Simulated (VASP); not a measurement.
Input of a VASP 6.6.1 run:

File POSCAR:

```
LiBiSe2
1.0
    2.0482583056      1.1825624841      6.5605507394
   -2.0482583056      1.1825624841      6.5605507394
    0.0000000000     -2.3651249682      6.5605507394
Li Bi Se
1 1 2
Direct
    1.0000000000      0.0000000000      0.0000000000
    0.5000000000      0.5000000000      0.5000000000
    0.2551675880      0.2551675880      0.2551675880
    0.7448324120      0.7448324120      0.7448324120
```

File INCAR.step1:

```
PREC     = Accurate       # precision mode
ENCUT    = 520            # plane-wave cutoff, eV
ISMEAR   = -1             # smearing method
SIGMA    = 0.03           # smearing width, eV
LREAL    = F              # projectors in reciprocal space
LASPH    = T              # aspherical terms in the spheres
NELM     = 60             # most SCF steps
NBANDS   = 23             # bands
GGA      = PE             # functional
ALGO     = Normal         # electronic algorithm
EDIFF    = 1E-4           # SCF threshold, eV
LWAVE    = T              # write WAVECAR
LCHARG   = F              # write CHGCAR
```

The input INCAR.step2:

```
PREC     = Accurate       # precision mode
ENCUT    = 520            # plane-wave cutoff, eV
EDIFF    = 1E-6           # SCF threshold, eV
ISMEAR   = -1             # smearing method
SIGMA    = 0.03           # smearing width, eV
LREAL    = F              # projectors in reciprocal space
LASPH    = T              # aspherical terms in the spheres
NELM     = 60             # most SCF steps
ALGO     = Normal         # electronic algorithm
ISIF     = 2              # what is computed and relaxed
LWAVE    = F              # write WAVECAR
LCHARG   = F              # write CHGCAR
METAGGA  = R2SCAN         # meta-GGA
LMIXTAU  = T            
LUSE_VDW = T            
IVDW_NL  = 2            
BPARAM   = 11.95        
CPARAM   = 0.0093       
NBANDS   = 23             # bands
ISTART   = 1
```

File KPOINTS:

```
regular mesh
0
Gamma
  6 6 6
```

Potentials or basis: VASP PAW PBE potentials, release 64 (Li_sv, Bi_d, Se).

Run with:

```bash
$ cat potpaw_PBE.64/Li_sv/POTCAR potpaw_PBE.64/Bi_d/POTCAR potpaw_PBE.64/Se/POTCAR > POTCAR
$ cp INCAR.step1 INCAR
$ mpirun -np 1 vasp_std > vasp.out
$ cp INCAR.step2 INCAR
$ mpirun -np 1 vasp_std > vasp.out
```

**Question.** Estimate the largest force.

**Answer.** 0.046 eV/Å.

**Question.** What does it give for the band gap on the k mesh?

**Answer.** 1.34 eV.

Forces in eV/Å, atoms in the order of the input:
```
Li   0.000  0.000  0.000
Bi   0.000  0.000  0.000
Se   0.000  0.000  0.046
Se   0.000  0.000 -0.046
```

Caveat: the PAW data sets were made with another functional, which shifts forces and pressure a little; spin-orbit coupling is left out, which moves the levels of the heavy elements. A k mesh can miss the band edges.

The VASP run behind this (4 atoms in its input) took 19 min of wall time on one MPI rank of Intel Xeon Platinum 8375C (Ice Lake). The host was shared, so the time is rough.
